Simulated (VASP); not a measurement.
BaTe, 2 atoms in the cell. It takes space group P4/mmm (No. 123, tetragonal). The conventional cell has a = 3.921 Å, b = 3.921 Å, c = 4.092 Å, α = 90.00°, β = 90.00°, γ = 90.00°. Within 4.5 Å of Ba (site symmetry 4/mmm) lie 8 Te at 3.45 Å and 6 Ba at 3.92 to 4.09 Å. Te (site symmetry 4/mmm) has 8 Ba at 3.45 Å and 6 Te at 3.92 to 4.09 Å within 4.5 Å.  This cell differs from its parent crystal: strain -0.080 along x and y, -0.040 along z.

| Quantity | Value |
| --- | --- |
| Program | VASP 6.6.1 |
| Task | single point |
| Functional | PBEsol |
| Potentials or basis | VASP PAW PBE potentials, release 64 (Ba_sv, Te) |
| Cutoff | 520 eV |
| k mesh | 6 × 6 × 6 |
| Occupations | gaussian, width 0.05 eV |
| Spin | no spin polarisation |
| Dipole correction | no |
| Further INCAR settings | ALGO = Normal; EDIFF = 1e-07; NBANDS = 15 |

Potentials or basis: VASP PAW PBE potentials, release 64 (Ba_sv, Te).

Command:

```console
$ cat potpaw_PBE.64/Ba_sv/POTCAR potpaw_PBE.64/Te/POTCAR > POTCAR
$ mpirun -np 1 vasp_std > vasp.out
```

Hardware: 1 thread of Intel(R) Xeon(R) Platinum 8488C (Sapphire Rapids) (shared host).

**Question.** Estimate the wall time of this run.

**Answer.** Wall time 26 s on 1 thread of Intel(R) Xeon(R) Platinum 8488C (Sapphire Rapids), on a shared host, peak memory 0.19 GiB. Counts: scf iterations 15, k points 40.
